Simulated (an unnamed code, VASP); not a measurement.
# Two plane-wave programs on MgZn3O4

File INCAR:

```
SYSTEM = MgZn3O4
ALGO = Normal
EDIFF = 1E-7
EDIFFG = -0.01
ENCUT = 600
GGA = PE
IBRION = 2
ISIF = 3
ISMEAR = 0
LASPH = .True.
LCHARG = .False.
LREAL = .False.
LWAVE = .False.
NELM = 100
NSW = 100
PREC = Accurate
SIGMA = 0.02
```

The input KPOINTS:

```
k-points
0
Gamma
  10 10 4
  0 0 0
```

The input POSCAR:

```
MgZn3O4
1.0
    3.0511357730      0.0000000000      0.0000000000
    0.0000000000      3.0511357730      0.0000000000
    0.0000000000      0.0000000000      8.6177080198
Mg Zn O
1 3 4
Direct
    0.0000000000      0.0000000000      0.0000000000
    0.5000000000      0.5000000000      0.2498069481
    0.0000000000      0.0000000000      0.5000000000
    0.5000000000      0.5000000000      0.7501930519
    0.0000000000      0.0000000000      0.2476411702
    0.5000000000      0.5000000000      0.5000000000
    0.0000000000      0.0000000000      0.7523588298
    0.5000000000      0.5000000000      0.0000000000
```

Input for the unnamed code:

```yaml
crystal:
  lattice:
    - [3.051135773, 0.0, 0.0]
    - [0.0, 3.051135773, 0.0]
    - [0.0, 0.0, 8.6177080198]
  atoms:
    - { symbol: Mg, position: [0.0, 0.0, 0.0] }
    - { symbol: Zn, position: [0.5, 0.5, 0.2498069481] }
    - { symbol: Zn, position: [0.0, 0.0, 0.5] }
    - { symbol: Zn, position: [0.5, 0.5, 0.7501930519] }
    - { symbol: O, position: [0.0, 0.0, 0.2476411702] }
    - { symbol: O, position: [0.5, 0.5, 0.5] }
    - { symbol: O, position: [0.0, 0.0, 0.7523588298] }
    - { symbol: O, position: [0.5, 0.5, 0.0] }
basis:
  ecutwfc: 420
kpoints:
  mp_grid: { grid: [10, 10, 4] }
hamiltonian:
  xc: pbe
scf:
  occupations: { method: gaussian, width: 0.02 }
output:
  forces: true
  stress: true
  eigenvalues: true
  write_density: true
  write_potential: true
  elf: true
  volumetric_format: npy
relax:
  adjacent_minimum: "off"
  f_tol: 0.01
  max_steps: 80
  cell: { stress_tol: 0.05 }
```

Alike in both runs: task relaxation of cell and atoms; functional PBE; k mesh 10 × 10 × 4; occupations gaussian, width 0.02 eV; no spin polarisation.

|  | VASP | unnamed code |
| --- | --- | --- |
| version | VASP 6.6.1 | unnamed code |
| potentials or method | VASP PAW PBE potentials, release 64 (Mg, Zn, O) | scalar-relativistic, plane waves, PAW |
| plane-wave cutoff (eV) | 600 | 420 |
| valence electrons in the cell | 62 | 70 |

|  | VASP | unnamed code | unnamed code less VASP |
| --- | --- | --- | --- |
| gap on the k mesh at the Fermi level, each at its own relaxed structure (eV) | 1.10 | 1.14 | +0.039 |
| relaxed volume (Å³/atom) | 10.05 | 10.03 | -0.020 |
| relaxed length of the cell vector where the two differ most in proportion (Å) | 8.626 | 8.618 | -0.0079 |

VASP's potentials hold 62 valence electrons a cell and the unnamed code's 70, so a difference there can come from the potentials and not from the codes.

Run times:

- unnamed code: 14 s of wall time on 1 thread of an Intel Xeon 6975P-C (Granite Rapids), started by `dft run input.yaml --threads 1 --pin off --max-ram 2560MiB --backend cpu --events-out ev --progress --plain --runs-dir out`.

Each run was timed once on a shared host, so it is rough. The unnamed code's time covers its whole relaxation, of 2 steps. The unnamed code was a development build. These times show the scale of the cost.
